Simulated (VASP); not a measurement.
# MgSe3 (P6/mmm) in VASP: notebook, part 3 of 3

VASP 6.6.1. Earlier steps stand in the parts before.

### 4 Relaxation of cell and atoms, PBE

This run uses another cell than the first one, of 30.54 Å³/atom.

File INCAR:

```
SYSTEM = MgSe3
  PREC = Accurate
  ENCUT = 600
  EDIFF = 1E-6
  ISMEAR = 0
  SIGMA = 0.1
  LREAL = .False.
  LASPH = .True.
  NELM = 100
  ALGO = Normal
  ISIF = 3
  LWAVE = .False.
  LCHARG = .False.
  GGA = PE
  IBRION = 2
  NSW = 90
  EDIFFG = -0.04
```

File KPOINTS:

```
regular mesh
0
Gamma
  6 6 4
  0 0 0
```

File POSCAR:

```
MgSe3
1.0
    5.2005097400      0.0000000000      0.0000000000
   -2.6002548700      4.5037735500      0.0000000000
    0.0000000000      0.0000000000      5.2148152600
Mg Se
1 3
Direct
    0.0000000000      0.0000000000      0.5000000000
    0.3333333300      0.6666666700      0.5000000000
    0.6666666700      0.3333333300      0.5000000000
    0.0000000000      0.0000000000      0.0000000000
```

Potentials or basis: VASP PAW PBE potentials, release 64 (Mg, Se).

The run is started by

```bash
$ cat potpaw_PBE.64/Mg/POTCAR potpaw_PBE.64/Se/POTCAR > POTCAR
$ mpirun -np 1 vasp_std > vasp.out
```

OUTCAR:

```text
SYSTEM = MgSe3
   PREC = Accurate
   ENCUT = 600
   EDIFF = 1E-6
   ISMEAR = 0
   LREAL = .False.
   LASPH = .True.
   NELM = 100
   ISIF = 3
   GGA = PE
   IBRION = 2
   NSW = 90
   EDIFFG = -0.04

 ion  position               nearest neighbor table
   1  0.000  0.000  0.500-   4 2.61   4 2.61   2 3.00   3 3.00   3 3.00   2 3.00   3 3.00   2 3.00

   2  0.333  0.667  0.500-   1 3.00   1 3.00   1 3.00
   3  0.667  0.333  0.500-   1 3.00   1 3.00   1 3.00
   4  0.000  0.000  0.000-   1 2.61   1 2.61

  LATTYP: Found a hexagonal cell.
 ALAT       =     5.2005097400
 C/A-ratio  =     1.0027507919

  Lattice vectors:

 A1 = (   5.2005097400,   0.0000000000,   0.0000000000)
 A2 = (  -2.6002548700,   4.5037735500,   0.0000000000)
 A3 = (   0.0000000000,   0.0000000000,   5.2148152600)

Analysis of symmetry for initial positions (statically):
=====================================================================
 Subroutine PRICEL returns:
 Original cell was already a primitive cell.

 Routine SETGRP: Setting up the symmetry group for a
 hexagonal supercell.

 Subroutine GETGRP returns: Found 24 space group operations
 (whereof 24 operations were pure point group operations)
 out of a pool of 24 trial point group operations.

The static configuration has the point symmetry D_6h.

Analysis of symmetry for dynamics (positions and initial velocities):
=====================================================================
 Subroutine PRICEL returns:
 Original cell was already a primitive cell.

 Routine SETGRP: Setting up the symmetry group for a
 hexagonal supercell.

 Subroutine GETGRP returns: Found 24 space group operations
 (whereof 24 operations were pure point group operations)
 out of a pool of 24 trial point group operations.

The dynamic configuration has the point symmetry D_6h.

 Subroutine INISYM returns: Found 24 space group operations
 (whereof 24 operations are pure point group operations),
 and found     1 'primitive' translations

----------------------------------------------------------------------------------------

                                     Primitive cell

  volume of cell :     122.1410

  direct lattice vectors                    reciprocal lattice vectors
     5.200509740  0.000000000  0.000000000     0.192288843  0.111018015  0.000000000
    -2.600254870  4.503773550  0.000000000     0.000000000  0.222036030  0.000000000
     0.000000000  0.000000000  5.214815260     0.000000000  0.000000000  0.191761347

  length of vectors
     5.200509740  5.200509742  5.214815260     0.222036030  0.222036030  0.191761347

  position of ions in fractional coordinates (direct lattice)
     0.000000000  0.000000000  0.500000000
     0.333333330  0.666666670  0.500000000
     0.666666670  0.333333330  0.500000000
     0.000000000  0.000000000  0.000000000

  ion indices of the primitive-cell ions
   primitive index   ion index
                 1           1
                 2           2
                 3           3
                 4           4

----------------------------------------------------------------------------------------

 KPOINTS: regular mesh

Automatic generation of k-mesh.
 Grid dimensions read from file:
 generate k-points for:    6    6    4

 Generating k-lattice:

  Cartesian coordinates                     Fractional coordinates (reciprocal lattice)
     0.032048140  0.018503003  0.000000000     0.166666667  0.000000000  0.000000000
     0.000000000  0.037006005  0.000000000     0.000000000  0.166666667  0.000000000
     0.000000000  0.000000000  0.047940337     0.000000000  0.000000000  0.250000000

  Length of vectors
     0.037006005  0.037006005  0.047940337

  Shift w.r.t. Gamma in fractional coordinates (k-lattice)
     0.000000000  0.000000000  0.000000000

 Subroutine IBZKPT returns following result:
 ===========================================

 Found     21 irreducible k-points:

 Following reciprocal coordinates:
            Coordinates               Weight
  0.000000  0.000000  0.000000      1.000000
  0.166667 -0.000000  0.000000      6.000000
  0.333333 -0.000000  0.000000      6.000000
  0.500000 -0.000000  0.000000      3.000000
  0.166667  0.166667  0.000000      6.000000
  0.333333  0.166667  0.000000     12.000000
[... 13 lines left out ...]
  0.333333  0.166667  0.500000     12.000000
  0.333333  0.333333  0.500000      2.000000
   k-points           NKPTS =     21   k-points in BZ     NKDIM =     21   number of bands    NBANDS=     14
   number of dos      NEDOS =    301   number of ions     NIONS =      4
   total plane-waves  NPLWV =  74088
   dimension x,y,z NGX =    42 NGY =   42 NGZ =   42
   dimension x,y,z NGXF=    84 NGYF=   84 NGZF=   84
   ions per type =               1   3
   NGX,Y,Z   is equivalent  to a cutoff of  13.43, 13.43, 13.39 a.u.
   NGXF,Y,Z  is equivalent  to a cutoff of  26.85, 26.85, 26.78 a.u.
 SYSTEM =  MgSe3
   PREC   = accura    normal or accurate (medium, high low for compatibility)
   ISTART =      0    job   : 0-new  1-cont  2-samecut
   ICHARG =      2    charge: 1-file 2-atom 10-const
   ISPIN  =      1    spin polarized calculation?
   LNONCOLLINEAR =      F non collinear calculations
   LSORBIT =      F    spin-orbit coupling
   LASPH  =      T    aspherical Exc in radial PAW
   ENCUT  =  600.0 eV  44.10 Ry    6.64 a.u.  10.39 10.39 10.42*2*pi/ulx,y,z
   NELM   =    100;   NELMIN=  2; NELMDL= -5     # of ELM steps
   EDIFF  = 0.1E-05   stopping-criterion for ELM
   LREAL  =      F    real-space projection
   EDIFFG = -.4E-01   stopping-criterion for IOM
   NSW    =     90    number of steps for IOM
   IBRION =      2    ionic relax: 0-MD 1-quasi-New 2-CG
   NFREE  =      1    steps in history (QN), initial steepest desc. (CG)
   ISIF   =      3    stress and relaxation
   ISYM   =      2    0-nonsym 1-usesym 2-fastsym
   POTIM  = 0.5000    time-step for ionic-motion
   TEBEG  =    0.0;   TEEND  =   0.0 temperature during run
   PSTRESS=    0.0 pullay stress
   NELECT =      20.0000    total number of electrons
   NUPDOWN=      -1.0000    fix difference up-down
   EMIN   =  10.00;   EMAX   =-10.00  energy-range for DOS
   EFERMI =   0.00;   METHOD = LEGACY
   ISMEAR =     0;   SIGMA  =   0.10  broadening in eV -4-tet -1-fermi 0-gaus
   EFERMI_NEDOS =   21; number of points for ismear=-14 and -15
   IALGO  =     38    algorithm
   IMIX   =      4    mixing-type and parameters
     AMIX     =   0.40;   BMIX     =  1.00
     AMIX_MAG =   1.60;   BMIX_MAG =  1.00
  volume/ion in A,a.u.               =      30.54       206.06
  Fermi-wavevector in a.u.,A,eV,Ry     =   0.895635  1.692505 10.914076  0.802162
  Thomas-Fermi vector in A             =   2.017992
   LORBIT       =      0    0 simple, 1 ext, 2 COOP (PROOUT), +10 PAW based schemes
   GGA     = PE    functional components
   LHFCALC =     F    Hartree Fock is set to
   AEXX    =    0.0000 exact exchange contribution
   IVDW    =     0    specifies the selected vdW correction
   LEPSILON=     F    determine dielectric tensor
   LRPA    =     F    only Hartree local field effects (RPA)
 conjugate gradient relaxation of ions
 non-spin polarized calculation
 Gauss-broadening in eV      SIGMA  =   0.10
  energy-cutoff  :      600.00
  volume of cell :      122.14
 maximum number of plane-waves:      4112
 NGX is ok and might be reduce to    42

--------------------------------------- Ionic step        1  -------------------------------------------

 number of electron      19.9999998 magnetization

 Free energy of the ion-electron system (eV)
  ---------------------------------------------------
  ext. energy  EPLUGINS =         0.00000000
  ---------------------------------------------------
  free energy    TOTEN  =       -11.37185434 eV

  energy without entropy =      -11.33413080  energy(sigma->0) =      -11.35299257

------------------------ aborting loop because EDIFF is reached ----------------------------------------

  FORCE on cell =-STRESS in cart. coord.  units (eV):
  Direction    XX          YY          ZZ          XY          YZ          ZX
  --------------------------------------------------------------------------------------
  -------------------------------------------------------------------------------------
  Total       -3.1008089     -3.1008089     -2.6384415      0.0000000      0.0000000      0.0000000
  in kB      -40.6746847    -40.6746848    -34.6096066      0.0000000      0.0000000      0.0000000
  external PRESSURE =     -38.6529920 kB  Pullay stress =       0.0000000 kB
[... 61 lines left out ...]
  energy  without entropy=      -11.5415010157  energy(sigma->0) =      -11.55516505

--------------------------------------- Ionic step        3  -------------------------------------------

 number of electron      19.9999999 magnetization

 Free energy of the ion-electron system (eV)
  ---------------------------------------------------
  ext. energy  EPLUGINS =         0.00000000
  ---------------------------------------------------
  free energy    TOTEN  =       -11.57467852 eV

  energy without entropy =      -11.54932141  energy(sigma->0) =      -11.56199997

 E-fermi :   1.5854     XC(G=0):  -8.5946

 val. band max:        1.5630809542   @ k =   0.1667   0.1667   0.5000
 cond. band min:       1.6037915384   @ k =   0.1667  -0.0000   0.0000
 fundamental gap:      0.0407105842
 Fermi energy:         1.5853706839

 k-point     1 :       0.0000    0.0000    0.0000
  band No.  band energies     occupation
      1     -12.3632      2.00000
      2      -9.9316      2.00000
      3      -9.0744      2.00000
      4      -2.2257      2.00000
      5      -2.2257      2.00000
      6      -2.0122      2.00000
      7      -0.3516      2.00000
      8      -0.3516      2.00000
      9       1.0376      2.00000
     10       2.0446      0.00000
     11       2.2475      0.00000
     12       2.2475      0.00000
     13       4.2790      0.00000
     14       6.6774      0.00000
[... 369 lines left out ...]
  FREE ENERGIE OF THE ION-ELECTRON SYSTEM (eV)
  ---------------------------------------------------
  free  energy   TOTEN  =       -11.5746785225 eV

  energy  without entropy=      -11.5493214082  energy(sigma->0) =      -11.56199997

 reached required accuracy - stopping structural energy minimisation
```

OSZICAR:

```text
N       E                     dE             d eps       ncg     rms          rms(c)
DAV:   1     0.963163140653E+02    0.96316E+02   -0.83113E+03   588   0.130E+03
DAV:   2    -0.332346769499E+01   -0.99640E+02   -0.97925E+02   788   0.178E+02
DAV:   3    -0.116267221099E+02   -0.83033E+01   -0.82105E+01   678   0.560E+01
[... 25 lines left out ...]
DAV:   3    -0.115747438258E+02    0.51156E-02   -0.19918E-02   618   0.703E-01    0.132E-01
DAV:   4    -0.115747022393E+02    0.41586E-04   -0.45818E-04   630   0.130E-01    0.980E-02
DAV:   5    -0.115746828786E+02    0.19361E-04   -0.15560E-04   678   0.699E-02    0.276E-02
DAV:   6    -0.115746787557E+02    0.41230E-05   -0.35001E-05   666   0.339E-02    0.108E-02
DAV:   7    -0.115746785225E+02    0.23315E-06   -0.19493E-06   536   0.816E-03
   3 F= -.11574679E+02 E0= -.11562000E+02  d E =-.202824E+00
```

CONTCAR:

```text
MgSe3
   1.00000000000000
     4.9704545509790634    0.0000000000000000    0.0000000000000000
    -2.4852272754895317    4.3045399116994671   -0.0000000000000000
     0.0000000000000000    0.0000000000000000    5.0185255584010342
  Mg              Se
     1     3
Direct
     0.0000000000000000    1.0000000000000000    0.5000000000000000
     0.3333333300000021    0.6666666699999979    0.5000000000000000
     0.6666666699999979    0.3333333300000021    0.5000000000000000
     0.0000000000000000    1.0000000000000000    1.0000000000000000

  0.00000000E+00  0.00000000E+00  0.00000000E+00
  0.00000000E+00  0.00000000E+00  0.00000000E+00
  0.00000000E+00  0.00000000E+00  0.00000000E+00
  0.00000000E+00  0.00000000E+00  0.00000000E+00
```

Wall time 65 s (1 thread of Intel Xeon 6975P-C (Granite Rapids), shared host); peak memory 0.28 GiB.

What came out:

```
Free energy                           : -11.5747 eV
Relaxed volume                        : 26.84 Å³/atom
Relaxed cell                          : a = 4.970 Å, b = 4.970 Å, c = 5.019 Å, α = 90.00°, β = 90.00°, γ = 120.00°
Space group after relaxing (to 0.1 Å) : P6/mmm (No. 191)
Energy gained by relaxing             : 50.7 meV/atom
Ionic steps                           : 3
Pressure after relaxing               : 0.0 GPa
Band gap on the k mesh                : zero (bands 10 and 11 overlap by 1.14 eV)
```

The path:
```csv
step,energy change (eV),largest force (eV/Å),pressure (GPa),volume (Å³)
1,0.0000,0.0000,-3.87,122.14
2,-0.1970,0.0000,-0.81,109.57
3,-0.2028,0.0000,-0.03,107.37
```

Final structure:
```cif
data_structure
_symmetry_space_group_name_H-M 'P 1'
_symmetry_Int_Tables_number 1
_cell_length_a 4.9705
_cell_length_b 4.9705
_cell_length_c 5.0185
_cell_angle_alpha 90.000
_cell_angle_beta 90.000
_cell_angle_gamma 120.000
_cell_volume 107.37
loop_
_atom_site_label
_atom_site_type_symbol
_atom_site_fract_x
_atom_site_fract_y
_atom_site_fract_z
_atom_site_occupancy
Mg1 Mg 0.00000 0.00000 0.50000 1
Se1 Se 0.33333 0.66667 0.50000 1
Se2 Se 0.66667 0.33333 0.50000 1
Se3 Se 0.00000 0.00000 0.00000 1
```

### 5 Summary

| task | cell | cutoff (eV) | gap on the mesh (eV) | pressure (GPa) |
| --- | --- | --- | --- | --- |
| single point | a = 4.987, b = 4.987, c = 5.030 Å, angles 90.0, 90.0, 120.0°, 4 atoms | 520 | none | -0.4 |
| single point | a = 5.201, b = 5.201, c = 5.215 Å, angles 90.0, 90.0, 120.0°, 4 atoms | 520 | none | -3.9 |
| relaxation of cell and atoms | relaxed from a = 5.201, b = 5.201, c = 5.215 Å, angles 90.0, 90.0, 120.0°, 4 atoms | 600 | none | 0.0 |

Alike in all rows: level PBE; potentials or basis VASP PAW PBE potentials, release 64 (Mg, Se); no spin polarisation; k mesh 6 × 6 × 4; smearing gaussian 0.1 eV.

Caveats: the cell stands under tension (at least some runs).

Absolute energies hang on the potentials; compare differences alone.

The gap in the log of VASP goes by the Fermi energy; the results here count the filled bands.